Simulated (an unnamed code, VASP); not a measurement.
# One calculation of Si2Ge3, two programs

INCAR

```
  ALGO = Normal
  EDIFF = 1E-7
  EDIFFG = -0.01
  ENCUT = 600
  GGA = PE
  IBRION = 2
  ISIF = 3
  ISMEAR = 0
  LASPH = True
  LCHARG = False
  LREAL = False
  LWAVE = False
  NELM = 100
  NSW = 100
  PREC = Accurate
  SIGMA = 0.1
```

Contents of KPOINTS:

```
k-points
0
Gamma
  12 12 6
```

Contents of POSCAR:

```
Si2Ge3
1.0
    4.0617452334      0.0000000000      0.0000000000
   -2.0308726167      3.5175745558      0.0000000000
    0.0000000000      0.0000000000      6.7863122379
Si Ge
2 3
Direct
    0.3333333333      0.6666666667      0.2145841679
    0.6666666667      0.3333333333      0.7854158321
    0.3333333333      0.6666666667      0.6325348496
    0.6666666667      0.3333333333      0.3674651504
    0.0000000000      0.0000000000      0.0000000000
```

Input for the unnamed code:

```yaml
crystal:
  lattice:
    - [4.0617452334, 0.0, 0.0]
    - [-2.0308726167, 3.5175745558, 0.0]
    - [0.0, 0.0, 6.7863122379]
  atoms:
    - { symbol: Si, position: [0.3333333333, 0.6666666667, 0.2145841679] }
    - { symbol: Si, position: [0.6666666667, 0.3333333333, 0.7854158321] }
    - { symbol: Ge, position: [0.3333333333, 0.6666666667, 0.6325348496] }
    - { symbol: Ge, position: [0.6666666667, 0.3333333333, 0.3674651504] }
    - { symbol: Ge, position: [0.0, 0.0, 0.0] }
basis:
  ecutwfc: 420
kpoints:
  mp_grid: { grid: [12, 12, 6] }
hamiltonian:
  xc: pbe
scf:
  occupations: { method: gaussian, width: 0.1 }
output:
  forces: true
  stress: true
  eigenvalues: true
  write_density: true
  write_potential: true
  elf: true
  volumetric_format: npy
relax:
  adjacent_minimum: "off"
  f_tol: 0.01
  max_steps: 80
  cell: { stress_tol: 0.05 }
```

Change from the starting cell: species swapped into the Si2Rh3 type (P-3m1, No. 164).

Alike in both runs: task relaxation of cell and atoms; functional PBE; k mesh 12 × 12 × 6; occupations gaussian, width 0.1 eV; no spin polarisation.

|  | VASP | unnamed code |
| --- | --- | --- |
| version | VASP 6.6.1 | unnamed code |
| potentials or method | VASP PAW PBE potentials, release 64 (Si, Ge_d) | scalar-relativistic, plane waves, PAW |
| plane-wave cutoff (eV) | 600 | 420 |
| valence electrons in the cell | 50 | 50 |

```tsv
	VASP	unnamed code	unnamed code less VASP
gap on the k mesh at the Fermi level, each at its own relaxed structure (eV)	none	none	-
relaxed volume (Å³/atom)	19.02	19.02	+0.006
relaxed length of the cell vector where the two differ most in proportion (Å)	7.637	7.667	+0.0296
```

A gap of «none» marks a metal or a gap that the smearing closes.

Run times:

- unnamed code: 227 s of wall time on 1 thread of an Arm Neoverse V2, started by `dft run input.yaml --threads 1 --pin off --max-ram 2560MiB --backend cpu --events-out ev --progress --plain --runs-dir out`.

Each time is that of a single run on a host shared with other jobs, which can slow it. The unnamed code's time covers its whole relaxation, of 16 steps. The unnamed code was a development build. These times show the scale of the cost.
